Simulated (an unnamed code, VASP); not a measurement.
**PtC2 in VASP and in the unnamed code**

```xyz
3
Lattice="3.3264 0.0000 0.0000 0.0000 3.3264 0.0000 0.0000 0.0000 4.7042" Properties=species:S:1:pos:R:3 pbc="T T T"
Pt    0.0000    0.0000    0.0000
C     1.6632    0.0000    1.1761
C     0.0000    1.6632    3.5282
```

Change from the starting cell: ordered vacancies on the cation sites of zinc blende (P-4m2, No. 115).

Alike in both runs: task relaxation of cell and atoms; functional PBE; k mesh 6 × 6 × 4; occupations gaussian, width 0.1 eV; no spin polarisation.

```csv
,VASP,unnamed code
version,VASP 6.6.1,unnamed code
potentials or method,"VASP PAW PBE potentials, release 64 (Pt, C)","scalar-relativistic, plane waves, PAW"
plane-wave cutoff (eV),600,420
valence electrons in the cell,18,26
```

The unnamed code gave:

* gap on the k mesh at the Fermi level, each at its own relaxed structure (eV): none
* relaxed volume (Å³/atom): 16.66
* relaxed length of the cell vector where the two differ most in proportion (Å): 4.882

Problem. Estimate VASP's values.

Solution. gap on the k mesh at the Fermi level, each at its own relaxed structure (eV): none; relaxed volume (Å³/atom): 16.55; relaxed length of the cell vector where the two differ most in proportion (Å): 4.860.

A gap of «none» marks a metal or a gap that the smearing closes. VASP's potentials hold 18 valence electrons a cell and the unnamed code's 26, so a difference there can come from the potentials and not from the codes.

Spin-orbit coupling is off throughout.

Run times:

|  | VASP | unnamed code |
| --- | --- | --- |
| wall time | not given | 19 s |
| run on | 1 core | 1 thread |
| processor | Intel Xeon 6975P-C (Granite Rapids) | Intel Xeon at 2.7 GHz |
| launch command | `mpirun -np 1 vasp_std > vasp.out` | `dft run input.yaml --threads 1 --pin off --max-ram 2560MiB --backend cpu --events-out ev --progress --plain --runs-dir out` |

Each run was timed once on a host shared with other jobs, which can slow it. The unnamed code's time covers its whole relaxation, of 5 steps. The unnamed code was a development build. These times show the scale of the cost.
